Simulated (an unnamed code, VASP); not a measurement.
## One calculation of KGe3Pb, two programs

```
K Ge Pb
1.0
     5.60764    0.00000    0.00000
     0.00000    5.60764    0.00000
     0.00000    0.00000    5.60764
K Ge Pb
1 3 1
Cartesian
  0.0000 0.0000 0.0000
  0.0000 2.8038 2.8038
  2.8038 0.0000 2.8038
  2.8038 2.8038 0.0000
  2.8038 2.8038 2.8038
```

Alike in both runs: functional PBE; k mesh 8 × 8 × 8; occupations gaussian, width 0.1 eV; no spin polarisation.

The unnamed code relaxed the structure, and its values are those at the end. VASP's run is a single point on that final structure, the one shown.

|  | VASP | unnamed code |
| --- | --- | --- |
| version | VASP 6.6.1 | unnamed code |
| potentials or method | VASP PAW PBE potentials, release 64 (K_sv, Ge_d, Pb_d) | scalar-relativistic, plane waves, PAW |
| plane-wave cutoff (eV) | 520 | 420 |
| valence electrons in the cell | 65 | 65 |

```csv
,VASP,unnamed code,unnamed code less VASP
gap on the k mesh at the Fermi level (eV),none,none,-
pressure (GPa),0.0,0.0,+0.04
```

A gap of «none» marks a metal or a gap that the smearing closes.

Neither program's run includes spin-orbit coupling.

Run times:

- unnamed code: 60 s of wall time on 1 thread of an Arm Neoverse V1, started by `dft run input.yaml --threads 1 --pin off --max-ram 2560MiB --backend cpu --events-out ev --progress --plain --runs-dir out`.

Each run was timed once on a host shared with other jobs, which can slow it. The unnamed code's time covers its whole relaxation, of 4 steps. The unnamed code was a development build. These times show the scale of the cost.
